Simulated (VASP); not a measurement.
# BN (P6_3/mmc) in VASP: relaxation of cell and atoms with PBE

Aim: the relaxation of cell and atoms of BN with PBE.

Program: VASP 6.6.1. These are calculated values, not measurements. Logs are shortened: lines on timing, memory, paths and dates and some standing lists are left out, and cuts for length are marked.

**1. The cell of the first run**

The structure is hexagonal, space group P6_3/mmc (No. 194). The conventional cell has a = 2.498 Å, b = 2.498 Å, c = 6.636 Å, α = 90.00°, β = 90.00°, γ = 120.00°. B (site symmetry -6m2) has 3 N at 1.44 Å within 1.9 Å. Within 1.9 Å of N (site symmetry -6m2) lie 3 B at 1.44 Å.

**2. Relaxation of cell and atoms, PBE**

File INCAR:

```
SYSTEM = BN
PREC = Accurate
ENCUT = 600
EDIFF = 1E-7
ISMEAR = 0
SIGMA = 0.01
LREAL = .False.
LASPH = .True.
NELM = 120
ALGO = Normal
ISIF = 3
LWAVE = .False.
LCHARG = .False.
GGA = PE
IBRION = 2
NSW = 80
EDIFFG = -0.02
GGA_COMPAT = .False.
NELMIN = 4
```

File KPOINTS:

```
Automatic mesh
0
Gamma
  12 12 4
  0 0 0
```

File POSCAR:

```
BN
1.0
    2.4982400000      0.0000000000      0.0000000000
   -1.2491200000      2.1635390000      0.0000000000
    0.0000000000      0.0000000000      6.6357000000
B N
2 2
Direct
    0.3333333333      0.6666666667      0.2500000000
    0.6666666667      0.3333333333      0.7500000000
    0.3333333333      0.6666666667      0.7500000000
    0.6666666667      0.3333333333      0.2500000000
```

Potentials or basis: VASP PAW PBE potentials, release 64 (B, N).

The run is started by

```
> cat potpaw_PBE.64/B/POTCAR potpaw_PBE.64/N/POTCAR > POTCAR
> mpirun -np 1 vasp_std > vasp.out
```

OUTCAR:

```text
SYSTEM = BN
   PREC = Accurate
   ENCUT = 600
   EDIFF = 1E-7
   ISMEAR = 0
   LREAL = .False.
   LASPH = .True.
   NELM = 120
   ISIF = 3
   GGA = PE
   IBRION = 2
   NSW = 80
   EDIFFG = -0.02
   NELMIN = 4

 ion  position               nearest neighbor table
   1  0.333  0.667  0.250-   4 1.44   4 1.44   4 1.44
   2  0.667  0.333  0.750-   3 1.44   3 1.44   3 1.44
   3  0.333  0.667  0.750-   2 1.44   2 1.44   2 1.44
   4  0.667  0.333  0.250-   1 1.44   1 1.44   1 1.44

  LATTYP: Found a hexagonal cell.
 ALAT       =     2.4982400000
 C/A-ratio  =     2.6561499296

  Lattice vectors:

 A1 = (   2.4982400000,   0.0000000000,   0.0000000000)
 A2 = (  -1.2491200000,   2.1635390000,   0.0000000000)
 A3 = (   0.0000000000,   0.0000000000,   6.6357000000)

Analysis of symmetry for initial positions (statically):
=====================================================================
 Subroutine PRICEL returns:
 Original cell was already a primitive cell.

 Routine SETGRP: Setting up the symmetry group for a
 hexagonal supercell.

 Subroutine GETGRP returns: Found 24 space group operations
 (whereof 12 operations were pure point group operations)
 out of a pool of 24 trial point group operations.

The static configuration has the point symmetry D_3d.
 The point group associated with its full space group is D_6h.

Analysis of symmetry for dynamics (positions and initial velocities):
=====================================================================
 Subroutine PRICEL returns:
 Original cell was already a primitive cell.

 Routine SETGRP: Setting up the symmetry group for a
 hexagonal supercell.

 Subroutine GETGRP returns: Found 24 space group operations
 (whereof 12 operations were pure point group operations)
 out of a pool of 24 trial point group operations.

The dynamic configuration has the point symmetry D_3d.
 The point group associated with its full space group is D_6h.

 Subroutine INISYM returns: Found 24 space group operations
 (whereof 12 operations are pure point group operations),
 and found     1 'primitive' translations

----------------------------------------------------------------------------------------

                                     Primitive cell

  volume of cell :      35.8662

  direct lattice vectors                    reciprocal lattice vectors
     2.498240000  0.000000000  0.000000000     0.400281798  0.231102837  0.000000000
    -1.249120000  2.163539000  0.000000000     0.000000000  0.462205673  0.000000000
     0.000000000  0.000000000  6.635700000     0.000000000  0.000000000  0.150700002

  length of vectors
[... 72 lines left out ...]
   dimension x,y,z NGXF=    40 NGYF=   40 NGZF=  108
   ions per type =               2   2
   NGX,Y,Z   is equivalent  to a cutoff of  13.31, 13.31, 13.53 a.u.
   NGXF,Y,Z  is equivalent  to a cutoff of  26.62, 26.62, 27.06 a.u.
 SYSTEM =  BN
   PREC   = accura    normal or accurate (medium, high low for compatibility)
   ISTART =      0    job   : 0-new  1-cont  2-samecut
   ICHARG =      2    charge: 1-file 2-atom 10-const
   ISPIN  =      1    spin polarized calculation?
   LNONCOLLINEAR =      F non collinear calculations
   LSORBIT =      F    spin-orbit coupling
   LASPH  =      T    aspherical Exc in radial PAW
   ENCUT  =  600.0 eV  44.10 Ry    6.64 a.u.   4.99  4.99 13.25*2*pi/ulx,y,z
   NELM   =    120;   NELMIN=  4; NELMDL= -5     # of ELM steps
   EDIFF  = 0.1E-06   stopping-criterion for ELM
   LREAL  =      F    real-space projection
   EDIFFG = -.2E-01   stopping-criterion for IOM
   NSW    =     80    number of steps for IOM
   IBRION =      2    ionic relax: 0-MD 1-quasi-New 2-CG
   NFREE  =      1    steps in history (QN), initial steepest desc. (CG)
   ISIF   =      3    stress and relaxation
   ISYM   =      2    0-nonsym 1-usesym 2-fastsym
   POTIM  = 0.5000    time-step for ionic-motion
   TEBEG  =    0.0;   TEEND  =   0.0 temperature during run
   PSTRESS=    0.0 pullay stress
   NELECT =      16.0000    total number of electrons
   NUPDOWN=      -1.0000    fix difference up-down
   EMIN   =  10.00;   EMAX   =-10.00  energy-range for DOS
   EFERMI =   0.00;   METHOD = LEGACY
   ISMEAR =     0;   SIGMA  =   0.01  broadening in eV -4-tet -1-fermi 0-gaus
   EFERMI_NEDOS =   21; number of points for ismear=-14 and -15
   IALGO  =     38    algorithm
   IMIX   =      4    mixing-type and parameters
     AMIX     =   0.40;   BMIX     =  1.00
     AMIX_MAG =   1.60;   BMIX_MAG =  1.00
  volume/ion in A,a.u.               =       8.97        60.51
  Fermi-wavevector in a.u.,A,eV,Ry     =   1.250891  2.363842 21.289435  1.564729
  Thomas-Fermi vector in A             =   2.384864
   LORBIT       =      0    0 simple, 1 ext, 2 COOP (PROOUT), +10 PAW based schemes
   GGA     = PE    functional components
   LHFCALC =     F    Hartree Fock is set to
   AEXX    =    0.0000 exact exchange contribution
   IVDW    =     0    specifies the selected vdW correction
   LEPSILON=     F    determine dielectric tensor
   LRPA    =     F    only Hartree local field effects (RPA)
 conjugate gradient relaxation of ions
 non-spin polarized calculation
 Gauss-broadening in eV      SIGMA  =   0.01
  energy-cutoff  :      600.00
  volume of cell :       35.87
 maximum number of plane-waves:      1224
 NGX is ok and might be reduce to    20

--------------------------------------- Ionic step        1  -------------------------------------------

 number of electron      15.9999998 magnetization

 Free energy of the ion-electron system (eV)
  ---------------------------------------------------
  ext. energy  EPLUGINS =         0.00000000
  ---------------------------------------------------
  free energy    TOTEN  =       -35.15342200 eV

  energy without entropy =      -35.15342200  energy(sigma->0) =      -35.15342200

------------------------ aborting loop because EDIFF is reached ----------------------------------------

  FORCE on cell =-STRESS in cart. coord.  units (eV):
  Direction    XX          YY          ZZ          XY          YZ          ZX
  --------------------------------------------------------------------------------------
  -------------------------------------------------------------------------------------
  Total        1.3644988      1.3644984      0.6124058     -0.0000000     -0.0000000      0.0000000
  in kB       60.9534237     60.9534065     27.3567331     -0.0000000     -0.0000000      0.0000000
  external PRESSURE =      49.7545211 kB  Pullay stress =       0.0000000 kB
[... 953 lines left out ...]
--------------------------------------- Ionic step        7  -------------------------------------------

 number of electron      15.9999999 magnetization

 Free energy of the ion-electron system (eV)
  ---------------------------------------------------
  ext. energy  EPLUGINS =         0.00000000
  ---------------------------------------------------
  free energy    TOTEN  =       -35.19974463 eV

  energy without entropy =      -35.19974463  energy(sigma->0) =      -35.19974463

 E-fermi :   1.2726     XC(G=0):  -9.1113

 val. band max:        1.1677405725   @ k =   0.3333   0.3333   0.5000
 cond. band min:       5.6408297467   @ k =   0.5000   0.0000   0.0000
 fundamental gap:      4.4730891742
 Fermi energy:         1.2726156524
[... 391 lines left out ...]
  FREE ENERGIE OF THE ION-ELECTRON SYSTEM (eV)
  ---------------------------------------------------
  free  energy   TOTEN  =       -35.1997446289 eV

  energy  without entropy=      -35.1997446289  energy(sigma->0) =      -35.19974463

 reached required accuracy - stopping structural energy minimisation
```

Run time: 3 min. Hardware: 1 thread of Intel Xeon 8481C, shared host; peak memory 0.17 GiB.

What came out:

```yaml
Free_energy: -35.1997 eV
Relaxed_volume: 10.47 Å³/atom
Relaxed_cell: a = 2.512 Å, b = 2.512 Å, c = 7.666 Å, α = 90.00°, β = 90.00°, γ = 120.00°
Space_group_after_relaxing_to_0.1_Å: P6_3/mmc (No. 194)
Energy_gained_by_relaxing: 11.6 meV/atom
Ionic_steps: 7
Pressure_after_relaxing: 0.1 GPa
Band_gap_on_the_k_mesh: 4.47 eV (least direct gap 4.65 eV)
```

The path:
```
step  energy change (eV)  largest force (eV/Å)  pressure (GPa)  volume (Å³)
   1              0.0000                0.0000            4.98        35.87
   2              0.0153                0.0000           -6.39        37.33
   3             -0.0092                0.0000            0.44        36.41
   4             -0.0131                0.0000            0.40        36.66
   5             -0.0231                0.0000            0.30        37.41
   6             -0.0368                0.0000            0.20        38.90
   7             -0.0463                0.0000            0.10        41.89
```

Final structure:
```yaml
crystal:
  lattice:
    - [2.51175, 0.00000, 0.00000]
    - [-1.25588, 2.17524, 0.00000]
    - [0.00000, 0.00000, 7.66632]
  atoms:
    - { symbol: B, position: [0.33333, 0.66667, 0.25000] }
    - { symbol: B, position: [0.66667, 0.33333, 0.75000] }
    - { symbol: N, position: [0.33333, 0.66667, 0.75000] }
    - { symbol: N, position: [0.66667, 0.33333, 0.25000] }
```

Caveat: the volume moved by over 15 % at a fixed basis, so the end points are rough; this functional lacks dispersion, which binds layers or chains, so the pressure and a relaxed spacing across them are unreliable. PBE usually gives volumes a little too large and moduli too small.
